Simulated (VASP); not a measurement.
**CsBr: single point with PBEsol**

The system is CsBr.

```
Cs Br
1.0
     0.00000    3.65696    3.65696
     3.65696    0.00000    3.65696
     3.65696    3.65696    0.00000
Cs Br
1 1
Direct
  0.01977 0.00874 0.98632
  0.46712 0.48546 0.52275
```

| Quantity | Value |
| --- | --- |
| Program | VASP 6.6.1 |
| Task | single point |
| Functional | PBEsol |
| Potentials or basis | VASP PAW PBE potentials, release 64 (Cs_sv, Br) |
| Cutoff | 400 eV |
| k mesh | 4 × 4 × 4 |
| Occupations | fermi-dirac, width 0.19 eV |
| Spin | no spin polarisation |
| Dipole correction | no |
| Further INCAR settings | ALGO = Normal; EDIFF = 1e-06; NBANDS = 15 |

- Pressure: -0.3 GPa
- Largest force: 0.263 eV/Å
- Band gap on the k mesh: 4.23 eV

Forces on the atoms (eV/Å):
```
Cs   0.032 -0.039 -0.258
Br  -0.032  0.039  0.258
```

Stress tensor (GPa, compression positive):
```
-0.55  0.01  0.03
 0.01 -0.54 -0.04
 0.03 -0.04  0.33
```

Levels at points of the mesh, in eV from the valence-band top:
| k point | band 4 | band 5 | band 6 | band 7 | band 8 | band 9 | band 10 | band 11 | band 12 | band 13 |
| --- | --- | --- | --- | --- | --- | --- | --- | --- | --- | --- |
| (0.00, 0.00, 0.00) | -6.08 | -6.08 | -0.02 | -0.02 | 0.00 | 4.23 | 6.44 | 6.48 | 6.51 | 7.20 |
| (0.50, 0.00, 0.00) | -6.11 | -6.09 | -0.70 | -0.35 | -0.33 | 6.55 | 6.92 | 8.09 | 8.15 | 9.33 |
| (0.00, 0.50, 0.00) | -6.11 | -6.09 | -0.70 | -0.33 | -0.31 | 6.59 | 6.78 | 8.09 | 8.09 | 9.30 |
| (0.00, 0.00, 0.50) | -6.11 | -6.09 | -0.70 | -0.34 | -0.32 | 6.56 | 6.84 | 8.07 | 8.13 | 9.30 |
| (0.50, 0.50, 0.50) | -6.11 | -6.09 | -0.70 | -0.34 | -0.32 | 6.56 | 6.85 | 8.08 | 8.14 | 9.30 |
| (0.50, 0.50, 0.00) | -6.20 | -6.20 | -0.08 | -0.02 | -0.02 | 5.04 | 6.60 | 7.81 | 8.14 | 9.38 |
| (0.00, 0.50, 0.50) | -6.21 | -6.19 | -0.12 | -0.07 | -0.01 | 5.12 | 6.56 | 8.14 | 8.44 | 8.74 |
| (0.50, 0.00, 0.50) | -6.21 | -6.19 | -0.11 | -0.07 | -0.01 | 5.12 | 6.56 | 8.14 | 8.41 | 8.77 |

It took 61 s on 1 thread of Intel Xeon 8259CL (shared host), peak memory 0.21 GiB.

Caveat: the atoms stand as in a frame of molecular dynamics; the structure was generated, so it needn't be the stable form of CsBr; the PAW data sets were made with another functional, which shifts forces and pressure a little; spin-orbit coupling is left out, which moves the levels of the heavy elements.
